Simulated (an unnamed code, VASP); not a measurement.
# One calculation of MgTiN, two programs

```
Mg Ti N
1.0
     3.32537    0.00000    0.00000
    -1.66269    2.87986    0.00000
     0.00000    0.00000    5.26489
Mg Ti N
1 1 1
Direct
  0.00000 0.00000 0.00000
  0.66667 0.33333 0.50000
  0.33333 0.66667 0.50000
```

Change from the starting cell: species swapped into the GdPPt type (P-6m2, No. 187).

Alike in both runs: functional PBE; k mesh 18 × 18 × 10; occupations gaussian, width 0.1 eV; no spin polarisation.

The unnamed code relaxed the structure, and its values are those at the end. VASP's run is a single point on that final structure, the one shown.

|  | VASP | unnamed code |
| --- | --- | --- |
| version | VASP 6.6.1 | unnamed code |
| potentials or method | VASP PAW PBE potentials, release 64 (Mg_sv, Ti_sv, N) | scalar-relativistic, plane waves, PAW |
| plane-wave cutoff (eV) | 840 | 420 |
| valence electrons in the cell | 27 | 27 |

|  | VASP | unnamed code | unnamed code less VASP |
| --- | --- | --- | --- |
| gap on the k mesh at the Fermi level (eV) | none | none | - |
| pressure (GPa) | 0.0 | 0.0 | +0.02 |

A gap of «none» marks a metal or a gap that the smearing closes.

Run times:

- unnamed code: 5.9 min of wall time on 1 thread of an Intel Xeon at 2.5 GHz (Skylake/Cascade Lake), started by `dft run input.yaml --threads 1 --pin off --max-ram 2560MiB --backend cpu --events-out ev --progress --plain --runs-dir out`.

Each run was timed once on a host shared with other jobs, which can slow it. The unnamed code's time covers its whole relaxation, of 7 steps. The unnamed code was a development build. These times show the scale of the cost.
